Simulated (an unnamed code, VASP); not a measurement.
Two plane-wave programs on Sr

The input INCAR:

```
PREC = Accurate
ENCUT = 520
EDIFF = 1E-6
ISMEAR = -1
SIGMA = 0.1
LREAL = False
LASPH = True
NELM = 80
ALGO = Normal
ISIF = 2
LWAVE = False
LCHARG = False
GGA = CA
NBANDS = 11
```

The input KPOINTS:

```
regular mesh
0
Gamma
  11 11 11
```

File POSCAR:

```
Sr
1.0
   -2.3168545885      2.3168545885      2.3168545885
    2.3168545885     -2.3168545885      2.3168545885
    2.3168545885      2.3168545885     -2.3168545885
Sr
1
Direct
    0.0000000000      0.0000000000      0.0000000000
```

Input for the unnamed code:

```yaml
crystal:
  lattice:
    - [-2.3168545885, 2.3168545885, 2.3168545885]
    - [2.3168545885, -2.3168545885, 2.3168545885]
    - [2.3168545885, 2.3168545885, -2.3168545885]
  atoms:
    - { symbol: Sr, position: [0.0, 0.0, 0.0] }
hamiltonian:
  xc: lda
  pseudopotentials:
    kind: paw
    paw:
      Sr: "pseudopotentials/Sr.paw"
basis:
  ecutwfc: 420
  fft_grid_basis: typed
kpoints:
  mp_grid: { grid: [11, 11, 11], shift: [0, 0, 0] }
magnetization:
  spin_polarized: false
scf:
  occupations: { method: fermi_dirac, width: 0.1 }
  lower_state_search: "off"
output:
  stress: true
  write_density: true
  write_potential: true
  elf: true
  volumetric_format: npy
```

Alike in both runs: task single point; functional LDA; k mesh 11 × 11 × 11; occupations fermi-dirac, width 0.1 eV; no spin polarisation.

|  | VASP | unnamed code |
| --- | --- | --- |
| version | VASP 6.6.1 | unnamed code |
| potentials or method | VASP PAW LDA potentials, release 64 (Sr_sv), cutoff 520 eV | plane waves (420 eV) with PAW, scalar-relativistic |
| valence electrons in the cell | 10 | 10 |

```csv
,VASP,unnamed code,unnamed code less VASP
pressure (GPa),-0.5,-0.5,0.00
```

LDA's correlation is that of Perdew and Zunger in VASP and of Perdew and Wang (1992) in the unnamed code.
